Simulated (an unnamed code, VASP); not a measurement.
In3Sb2As: VASP beside the unnamed code

The input INCAR:

```
PREC = Accurate
ENCUT = 600
EDIFF = 1E-7
ISMEAR = 0
SIGMA = 0.1
LREAL = False
LASPH = True
NELM = 60
ALGO = Normal
ISIF = 3
LWAVE = False
LCHARG = False
GGA = PE
IBRION = 2
NSW = 90
EDIFFG = -0.04
```

File KPOINTS:

```
regular mesh
0
Gamma
  6 6 1
```

The input POSCAR:

```
In3Sb2As
1.0
    4.2206170100      0.0000000000      0.0000000000
   -2.1103085000      3.6551615500      0.0000000000
    0.0000000000      0.0000000000     20.8185628300
In Sb As
6 4 2
Direct
    0.6666666700      0.3333333300      0.1668627100
    0.6666666700      0.3333333300      0.5001960400
    0.6666666700      0.3333333300      0.8335293700
    0.3333333300      0.6666666700      0.0001960400
    0.3333333300      0.6666666700      0.3335293700
    0.3333333300      0.6666666700      0.6668627100
    0.6666666700      0.3333333300      0.6249706100
    0.6666666700      0.3333333300      0.9583039500
    0.3333333300      0.6666666700      0.1249706100
    0.3333333300      0.6666666700      0.4583039500
    0.6666666700      0.3333333300      0.2916372800
    0.3333333300      0.6666666700      0.7916372800
```

Input for the unnamed code:

```yaml
crystal:
  lattice:
    - [4.22061701, 0.0, 0.0]
    - [-2.1103085, 3.65516155, 0.0]
    - [0.0, 0.0, 20.81856283]
  atoms:
    - { symbol: In, position: [0.66666667, 0.33333333, 0.16686271] }
    - { symbol: In, position: [0.66666667, 0.33333333, 0.50019604] }
    - { symbol: In, position: [0.66666667, 0.33333333, 0.83352937] }
    - { symbol: In, position: [0.33333333, 0.66666667, 0.00019604] }
    - { symbol: In, position: [0.33333333, 0.66666667, 0.33352937] }
    - { symbol: In, position: [0.33333333, 0.66666667, 0.66686271] }
    - { symbol: Sb, position: [0.66666667, 0.33333333, 0.62497061] }
    - { symbol: Sb, position: [0.66666667, 0.33333333, 0.95830395] }
    - { symbol: Sb, position: [0.33333333, 0.66666667, 0.12497061] }
    - { symbol: Sb, position: [0.33333333, 0.66666667, 0.45830395] }
    - { symbol: As, position: [0.66666667, 0.33333333, 0.29163728] }
    - { symbol: As, position: [0.33333333, 0.66666667, 0.79163728] }
basis:
  ecutwfc: 420
kpoints:
  mp_grid: { grid: [6, 6, 1] }
hamiltonian:
  xc: pbe
scf:
  occupations: { method: gaussian, width: 0.1 }
  lower_state_search: "off"
output:
  forces: true
  stress: true
  eigenvalues: true
relax:
  adjacent_minimum: "off"
  f_tol: 0.04
  max_steps: 70
  cell: { stress_tol: 0.4 }
```

Alike in both runs: task relaxation of cell and atoms; functional PBE; k mesh 6 × 6 × 1; occupations gaussian, width 0.1 eV; no spin polarisation.

```csv
,VASP,unnamed code
version,VASP 6.6.1,unnamed code
potentials or method,"VASP PAW PBE potentials, release 64 (In_d, Sb, As), cutoff 600 eV","scalar-relativistic, plane waves, PAW"
valence electrons in the cell,108,168
```

The unnamed code gave:

```
gap on the k mesh at the Fermi level, each at its own relaxed structure (eV) : 0.07
relaxed volume (Å³/atom)                                                     : 34.17
relaxed cell length with the largest relative difference (Å)                 : 22.617
```

Question: What did VASP give for the same quantities?

Answer: gap on the k mesh at the Fermi level, each at its own relaxed structure (eV): 0.07; relaxed volume (Å³/atom): 34.17; relaxed cell length with the largest relative difference (Å): 22.588.

VASP's potentials hold 108 valence electrons a cell and the unnamed code's 168, so a difference there can come from the potentials and not from the codes.

Spin-orbit coupling is off throughout. Noted on VASP's run: the volume moved by over 15 %.

Time and hardware:

- unnamed code: 251 s of wall time on 1 thread of an Intel Xeon at 2.5 GHz (Skylake/Cascade Lake), started by `dft run input.yaml --threads 1 --pin off --max-ram 2560MiB --backend cpu --events-out ev --progress --plain --runs-dir out`.

Each time is that of a single run on a host shared with other jobs, which can slow it. The unnamed code's time covers its whole relaxation, of 6 steps. The unnamed code was a development build.
